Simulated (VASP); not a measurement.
Runs of VASP 6.6.1 on InP. The structure is cubic, space group F-43m (No. 216). The conventional cell has a = 5.908 Å, b = 5.908 Å, c = 5.908 Å, α = 90.00°, β = 90.00°, γ = 90.00°. In (site symmetry -43m) has 4 P at 2.56 Å within 3.4 Å. P (site symmetry -43m) has 4 In at 2.56 Å within 3.4 Å. 

```csv
level,k mesh,cutoff (eV),gap on the mesh (eV),pressure (GPa)
r2SCAN,6 × 6 × 6,550,1.03,-0.1
PBE,6 × 6 × 6,500,0.58,1.6
r2SCAN,4 × 4 × 4,550,(a),0.1
PBE,10 × 10 × 10,500,0.58,1.6
```

Alike in all rows: task single point; potentials or basis VASP PAW PBE potentials, release 64 (In_d, P); no spin polarisation; cell as given; smearing gaussian 0.01 eV.

Problem. Fill in the values left out.

Solution. (a) 1.02.

Caveats: some runs use coarse meshes; spin-orbit coupling is left out, which moves the levels of the heavy elements; the PAW data sets were made with another functional, which shifts forces and pressure a little (some runs).

A k mesh can miss the band edges, and the runs leave out spin-orbit coupling on In.

Wall times with 2 atoms in the input: PBE single point (2 runs), 12 to 28 s each; r2SCAN single point (2 runs), 22 to 32 s each. They ran on one MPI rank of Intel Xeon Platinum 8375C (Ice Lake). This isn't a like-for-like benchmark. The hosts were shared with other jobs, which can slow a run.
